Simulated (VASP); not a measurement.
Runs of VASP 6.6.1 on CeO. Symmetry: Pm-3m, No. 221, cubic system. Conventional cell: a = 2.888 Å, b = 2.888 Å, c = 2.888 Å, α = 90.00°, β = 90.00°, γ = 90.00°. Ce (site symmetry m-3m) has 8 O at 2.50 Å and 6 Ce at 2.89 Å within 3.3 Å. Within 3.3 Å of O (site symmetry m-3m) lie 8 Ce at 2.50 Å and 6 O at 2.89 Å. 

| spin | fixed moment (μB) | gap on the mesh (eV) | pressure (GPa) | moment (μB) |
| --- | --- | --- | --- | --- |
| collinear, ferromagnetic start | 0.5 | - | 25.5 | 0.50 |
| off | - | none | 24.8 | - |
| collinear, zero start | 0.0 | - | 24.8 | 0.00 |
| collinear, ferromagnetic start | 1.1 | - | 27.3 | 1.10 |
| collinear, ferromagnetic start | - | none | 25.2 | (a) |

Alike in all rows: task single point; level LDA; potentials or basis VASP PAW LDA potentials, release 64 (Ce, O); cell as given; k mesh 7 × 7 × 7; cutoff (eV) 600; smearing gaussian 0.05 eV.

Task: Estimate the missing entries.

Result: (a) 0.37.

Caveats: the cell stands under pressure; spin-orbit coupling is left out, which moves the levels of the heavy elements; semilocal functionals describe open f shells poorly, which spoils levels, moments and volumes; the magnetic or orbital state may not be the lowest (at least some runs); the total moment is fixed, so each spin has its own Fermi level and the state may be an excited one (at least some runs); the total moment is fixed, so each spin has its own Fermi level (at least some runs).

A k mesh can miss the band edges, and the runs leave out spin-orbit coupling on Ce.

A gap of «none» marks levels without a gap at the run's occupations.

Time and hardware: 5 timed runs behind this (LDA single point; inputs of 2 atoms) needed 11 to 28 s of wall time each (median 21 s), on one MPI rank of Intel Xeon (Emerald Rapids) or Intel Xeon 8481C. Launch command: `mpirun -np 1 vasp_std > vasp.out`. The hosts were shared with other jobs.
